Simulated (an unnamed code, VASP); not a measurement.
## One calculation of Ni, two programs

```
CELL_PARAMETERS angstrom
2.76743 0.00000 0.00000
0.00000 2.76743 0.00000
0.00000 0.00000 2.76743
ATOMIC_POSITIONS crystal
Ni 0.00000 0.00000 0.00000
Ni 0.50000 0.50000 0.50000
```

Alike in both runs: task single point; functional LDA; k mesh 11 × 11 × 11; occupations fermi-dirac, width 0.05 eV; collinear spin.

|  | VASP | unnamed code |
| --- | --- | --- |
| version | VASP 6.6.1 | unnamed code |
| potentials or method | VASP PAW LDA potentials, release 64 (Ni) | PAW with the unnamed code's default frozen-core files, scalar-relativistic |
| plane-wave cutoff (eV) | 520 | 420 |
| valence electrons in the cell | 20 | 36 |

```tsv
	VASP	unnamed code	unnamed code less VASP
pressure (GPa)	-10.8	-10.5	+0.23
net moment per atom (μB)	0.45	0.52	+0.066
size of the moment on the site where the two differ most (μB)	0.45	0.53	+0.083
```

LDA's correlation is that of Perdew and Zunger in VASP and of Perdew and Wang (1992) in the unnamed code. Site moments also hang on the region over which each program counts them. VASP's potentials hold 20 valence electrons a cell and the unnamed code's 36, so a difference there can come from the potentials and not from the codes.

How long it took:

- unnamed code: 3.4 s of wall time on 2 threads of an Arm Neoverse V1, started by `dft run input.yaml --threads 2 --pin off --max-ram 4096MiB --backend cpu --events-out ev --progress --plain --runs-dir out`.

Each run was timed once on a host shared with other jobs, which can slow it. A run may also have computed things that aren't shown. The unnamed code was a development build.
